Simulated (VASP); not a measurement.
Input of a VASP 6.6.1 run:

The input INCAR:

```
PREC = Accurate ; ENCUT = 600
EDIFF = 1E-6 ; ISMEAR = -1
SIGMA = 0.05 ; LREAL = False
LASPH = True ; NELM = 120
ALGO = Normal ; ISIF = 2
LWAVE = False ; LCHARG = False
GGA = PS ; NBANDS = 63
GGA_COMPAT = False
```

KPOINTS

```
regular mesh
0
Gamma
  4 4 4
```

Contents of POSCAR:

```
SiO2
1.0
    4.9495632218      0.0007546056      0.0001836542
   -4.9482469533      8.5704481699      0.0004126391
    0.0001996490      0.0003803042      5.4411027508
Si O
6 12
Direct
    0.5271328782      0.2644359767     -0.0010950052
   -0.0023672614      0.2348565589      0.6655850865
    0.4681989752     -0.0003200081      0.3322367593
    0.5272695392      0.7644708196     -0.0010931814
   -0.0023008743      0.7348182941      0.6655858274
    0.4682107149      0.4996916991      0.3323125652
    0.2643039004      0.2058811982      0.7846477771
    0.5850351808      0.4268122493      0.1177923445
    0.1435742659      0.3663268926      0.4513081955
    0.4102229754      0.1331030950      0.2134010688
    0.7309995158      0.0725413676      0.5465172700
    0.8516939831      0.2933314919      0.8798647924
    0.2643242992      0.7058387633      0.7847294909
    0.5851799411      0.9268678033      0.1177193303
    0.1436509060      0.8662321958      0.4512276590
    0.4104840096      0.6331958314      0.2134841113
    0.7310328574      0.5724804190      0.5465920634
    0.8517858313      0.7933657247      0.8797805156
```

Potentials or basis: VASP PAW PBE potentials, release 64 (Si, O).

The run is started by

```sh
$ cat potpaw_PBE.64/Si/POTCAR potpaw_PBE.64/O/POTCAR > POTCAR
$ mpirun -np 1 vasp_std > vasp.out
```

(1) Predict the band gap on the k mesh.

(2) Estimate the pressure.

(3) Estimate the largest force.

Results:

(1) 5.73 eV.

(2) 0.4 GPa.

(3) 0.018 eV/Å.

Caveat: the PAW data sets were made with another functional, which shifts forces and pressure a little.

Run time: the PBEsol single point behind this (18 atoms in its input) took 35 min on one MPI rank of virtual AMD Turin. The host was shared, so the time is rough.
